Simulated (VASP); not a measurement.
# MgO (Fm-3m) in VASP: further runs, part 2 of 2

VASP 6.6.1.

## 3. Single point, PBE

Contents of INCAR:

```
PREC     = Accurate       # precision mode
ENCUT    = 840            # plane-wave cutoff, eV
EDIFF    = 1E-6           # SCF threshold, eV
ISMEAR   = -1             # smearing method
SIGMA    = 5E-4           # smearing width, eV
LREAL    = F              # projectors in reciprocal space
LASPH    = T              # aspherical terms in the spheres
NELM     = 120            # most SCF steps
ALGO     = Normal         # electronic algorithm
ISIF     = 2              # what is computed and relaxed
LWAVE    = F              # write WAVECAR
LCHARG   = F              # write CHGCAR
GGA      = PE             # functional
NBANDS   = 15             # bands
GGA_COMPAT= F
```

Contents of KPOINTS:

```
Automatic mesh
0
Gamma
  9 9 9
```

Contents of POSCAR:

```
MgO
1.0
    0.0000000000      2.1285000000      2.1285000000
    2.1285000000      0.0000000000      2.1285000000
    2.1285000000      2.1285000000      0.0000000000
Mg O
1 1
Direct
    0.0000000000      0.0000000000      0.0000000000
    0.5000000000      0.5000000000      0.5000000000
```

Potentials or basis: VASP PAW PBE potentials, release 64 (Mg_sv, O).

The run is started by

```sh
> cat potpaw_PBE.64/Mg_sv/POTCAR potpaw_PBE.64/O/POTCAR > POTCAR
> mpirun -np 1 vasp_std > vasp.out
```

OUTCAR:

```text
PREC = Accurate
   ENCUT = 840
   EDIFF = 1E-6
   ISMEAR = -1
   LREAL = F
   LASPH = T
   NELM = 120
   ISIF = 2
   GGA = PE

 ion  position               nearest neighbor table
   1  0.000  0.000  0.000-
   2  0.500  0.500  0.500-

  LATTYP: Found a face centered cubic cell.
 ALAT       =     4.2570000000

  Lattice vectors:

 A1 = (   0.0000000000,   2.1285000000,   2.1285000000)
 A2 = (   2.1285000000,   0.0000000000,   2.1285000000)
 A3 = (   2.1285000000,   2.1285000000,   0.0000000000)

Analysis of symmetry for initial positions (statically):
=====================================================================
 Subroutine PRICEL returns:
 Original cell was already a primitive cell.

 Routine SETGRP: Setting up the symmetry group for a
 face centered cubic supercell.

 Subroutine GETGRP returns: Found 48 space group operations
 (whereof 48 operations were pure point group operations)
 out of a pool of 48 trial point group operations.

The static configuration has the point symmetry O_h .

Analysis of symmetry for dynamics (positions and initial velocities):
=====================================================================
 Subroutine PRICEL returns:
 Original cell was already a primitive cell.

 Routine SETGRP: Setting up the symmetry group for a
 face centered cubic supercell.

 Subroutine GETGRP returns: Found 48 space group operations
 (whereof 48 operations were pure point group operations)
 out of a pool of 48 trial point group operations.

The dynamic configuration has the point symmetry O_h .

 Subroutine INISYM returns: Found 48 space group operations
 (whereof 48 operations are pure point group operations),
 and found     1 'primitive' translations

----------------------------------------------------------------------------------------

                                     Primitive cell

  volume of cell :      19.2864

  direct lattice vectors                    reciprocal lattice vectors
     0.000000000  2.128500000  2.128500000    -0.234907212  0.234907212  0.234907212
     2.128500000  0.000000000  2.128500000     0.234907212 -0.234907212  0.234907212
     2.128500000  2.128500000  0.000000000     0.234907212  0.234907212 -0.234907212

  length of vectors
     3.010153568  3.010153568  3.010153568     0.406871226  0.406871226  0.406871226

  position of ions in fractional coordinates (direct lattice)
     0.000000000  0.000000000  0.000000000
     0.500000000  0.500000000  0.500000000

  ion indices of the primitive-cell ions
   primitive index   ion index
                 1           1
                 2           2

----------------------------------------------------------------------------------------

 KPOINTS: Automatic mesh

Automatic generation of k-mesh.
 Grid dimensions read from file:
 generate k-points for:    9    9    9

 Generating k-lattice:

  Cartesian coordinates                     Fractional coordinates (reciprocal lattice)
    -0.026100801  0.026100801  0.026100801     0.111111111  0.000000000  0.000000000
     0.026100801 -0.026100801  0.026100801     0.000000000  0.111111111  0.000000000
     0.026100801  0.026100801 -0.026100801     0.000000000  0.000000000  0.111111111

  Length of vectors
     0.045207914  0.045207914  0.045207914

  Shift w.r.t. Gamma in fractional coordinates (k-lattice)
     0.000000000  0.000000000  0.000000000

 Subroutine IBZKPT returns following result:
 ===========================================

 Found     35 irreducible k-points:

 Following reciprocal coordinates:
            Coordinates               Weight
  0.000000  0.000000  0.000000      1.000000
  0.111111  0.000000  0.000000      8.000000
  0.222222  0.000000  0.000000      8.000000
  0.333333  0.000000  0.000000      8.000000
  0.444444  0.000000  0.000000      8.000000
  0.111111  0.111111  0.000000      6.000000
[... 16 lines left out ...]
 -0.333333  0.333333  0.000000     12.000000
  0.444444  0.444444  0.000000      6.000000
 [... further k-points ...]
   k-points           NKPTS =     35   k-points in BZ     NKDIM =     35   number of bands    NBANDS=     15
   number of dos      NEDOS =    301   number of ions     NIONS =      2
   total plane-waves  NPLWV =  21952
   dimension x,y,z NGX =    28 NGY =   28 NGZ =   28
   dimension x,y,z NGXF=    56 NGYF=   56 NGZF=   56
   ions per type =               1   1
   NGX,Y,Z   is equivalent  to a cutoff of  15.46, 15.46, 15.46 a.u.
   NGXF,Y,Z  is equivalent  to a cutoff of  30.93, 30.93, 30.93 a.u.
 SYSTEM =  unknown system
   PREC   = accura    normal or accurate (medium, high low for compatibility)
   ISTART =      0    job   : 0-new  1-cont  2-samecut
   ICHARG =      2    charge: 1-file 2-atom 10-const
   ISPIN  =      1    spin polarized calculation?
   LNONCOLLINEAR =      F non collinear calculations
   LSORBIT =      F    spin-orbit coupling
   LASPH  =      T    aspherical Exc in radial PAW
   ENCUT  =  840.0 eV  61.74 Ry    7.86 a.u.   7.11  7.11  7.11*2*pi/ulx,y,z
   NELM   =    120;   NELMIN=  2; NELMDL= -5     # of ELM steps
   EDIFF  = 0.1E-05   stopping-criterion for ELM
   LREAL  =      F    real-space projection
   EDIFFG = 0.1E-04   stopping-criterion for IOM
   NSW    =      0    number of steps for IOM
   IBRION =     -1    ionic relax: 0-MD 1-quasi-New 2-CG
   NFREE  =      0    steps in history (QN), initial steepest desc. (CG)
   ISIF   =      2    stress and relaxation
   ISYM   =      2    0-nonsym 1-usesym 2-fastsym
   POTIM  = 0.5000    time-step for ionic-motion
   TEBEG  =    0.0;   TEEND  =   0.0 temperature during run
   PSTRESS=    0.0 pullay stress
   NELECT =      16.0000    total number of electrons
   NUPDOWN=      -1.0000    fix difference up-down
   EMIN   =  10.00;   EMAX   =-10.00  energy-range for DOS
   EFERMI =   0.00;   METHOD = LEGACY
   ISMEAR =    -1;   SIGMA  =   0.00  broadening in eV -4-tet -1-fermi 0-gaus
   EFERMI_NEDOS =   21; number of points for ismear=-14 and -15
   IALGO  =     38    algorithm
   IMIX   =      4    mixing-type and parameters
     AMIX     =   0.40;   BMIX     =  1.00
     AMIX_MAG =   1.60;   BMIX_MAG =  1.00
  volume/ion in A,a.u.               =       9.64        65.08
  Fermi-wavevector in a.u.,A,eV,Ry     =   1.538265  2.906899 32.194913  2.366259
  Thomas-Fermi vector in A             =   2.644658
   LORBIT       =      0    0 simple, 1 ext, 2 COOP (PROOUT), +10 PAW based schemes
   GGA     = PE    functional components
   LHFCALC =     F    Hartree Fock is set to
   AEXX    =    0.0000 exact exchange contribution
   IVDW    =     0    specifies the selected vdW correction
   LEPSILON=     F    determine dielectric tensor
   LRPA    =     F    only Hartree local field effects (RPA)
 non-spin polarized calculation
  energy-cutoff  :      840.00
  volume of cell :       19.29
 maximum number of plane-waves:      1075
   NGX = 15   NGY = 15   NGZ = 15

 number of electron      15.9999997 magnetization

 Free energy of the ion-electron system (eV)
  ---------------------------------------------------
  ext. energy  EPLUGINS =         0.00000000
  ---------------------------------------------------
  free energy    TOTEN  =       -11.88488721 eV

  energy without entropy =      -11.88488721  energy(sigma->0) =      -11.88488721

 E-fermi :   2.8217     XC(G=0): -11.2319

 val. band max:        2.6905465880   @ k =   0.0000   0.0000   0.0000
 cond. band min:       7.1275311454   @ k =   0.0000   0.0000   0.0000
 fundamental gap:      4.4369845574
 Fermi energy:         2.8216773380

 k-point     1 :       0.0000    0.0000    0.0000
  band No.  band energies     occupation
      1     -69.6894      2.00000
      2     -36.4178      2.00000
      3     -36.4178      2.00000
      4     -36.4178      2.00000
      5     -14.3992      2.00000
      6       2.6905      2.00000
      7       2.6905      2.00000
      8       2.6905      2.00000
      9       7.1275      0.00000
     10      18.3152      0.00000
     11      18.3152      0.00000
     12      18.3152      0.00000
     13      22.1448      0.00000
     14      23.8899      0.00000
     15      23.8899      0.00000
[... 397 lines left out ...]
 k-point    24 :       0.4444    0.4444    0.0000
  band No.  band energies     occupation
      1     -69.6798      2.00000
      2     -36.4808      2.00000
      3     -36.4425      2.00000
      4     -36.4425      2.00000
      5     -13.0014      2.00000
      6      -1.1711      2.00000
      7       1.4271      2.00000
      8       1.4271      2.00000
      9      11.8751      0.00000
     10      12.3270      0.00000
     11      15.4757      0.00000
     12      21.1205      0.00000
     13      21.1205      0.00000
     14      27.6341      0.00000
     15      28.7826      0.00000

 [... further k-points ...]
[... 5 lines left out ...]
  --------------------------------------------------------------------------------------
  -------------------------------------------------------------------------------------
  Total       -0.0353144     -0.0353144     -0.0353144      0.0000000     -0.0000000     -0.0000000
  in kB       -2.9336680     -2.9336680     -2.9336680      0.0000000     -0.0000000     -0.0000000
  external PRESSURE =      -2.9336680 kB  Pullay stress =       0.0000000 kB

 VOLUME and BASIS-vectors are now :
 -----------------------------------------------------------------------------
  energy-cutoff  :      840.00
  volume of cell :       19.29
      direct lattice vectors                 reciprocal lattice vectors
     0.000000000  2.128500000  2.128500000    -0.234907212  0.234907212  0.234907212
     2.128500000  0.000000000  2.128500000     0.234907212 -0.234907212  0.234907212
     2.128500000  2.128500000  0.000000000     0.234907212  0.234907212 -0.234907212

 POSITION                                       TOTAL-FORCE (eV/Angst)
 -----------------------------------------------------------------------------------
      0.00000      0.00000      0.00000        -0.000000     -0.000000     -0.000000
      2.12850      2.12850      2.12850         0.000000      0.000000      0.000000
 -----------------------------------------------------------------------------------
    total drift:                                0.000000      0.000000      0.000000

  FREE ENERGIE OF THE ION-ELECTRON SYSTEM (eV)
  ---------------------------------------------------
  free  energy   TOTEN  =       -11.8848872120 eV

  energy  without entropy=      -11.8848872120  energy(sigma->0) =      -11.88488721
```

Run time: 12 s. Hardware: 1 thread of AMD EPYC 9R45 (Zen 5), shared host; peak memory 0.13 GiB.

What came out:

```
Free energy            : -11.8849 eV
Pressure               : -0.3 GPa
Band gap on the k mesh : 4.44 eV
```

## 4. Against experiment

Step 2. Against the measured gap of MgO, 7.83 eV (quoted in “Electronic structure of alkaline earth and post-transition metal oxides”, 2009, arxiv:0908.1581), the calculated 4.44 eV is off by -3.39 eV. The value is that of PBE, without temperature or zero-point motion. Semilocal functionals fall short of measured gaps as a rule.

Step 3. Measured gap of MgO: 7.83 eV (quoted in “Electronic structure of alkaline earth and post-transition metal oxides”, 2009, arxiv:0908.1581). This calculation gives 4.44 eV (-3.39 eV). The value is that of PBE, without temperature or zero-point motion. Semilocal functionals fall short of measured gaps as a rule.
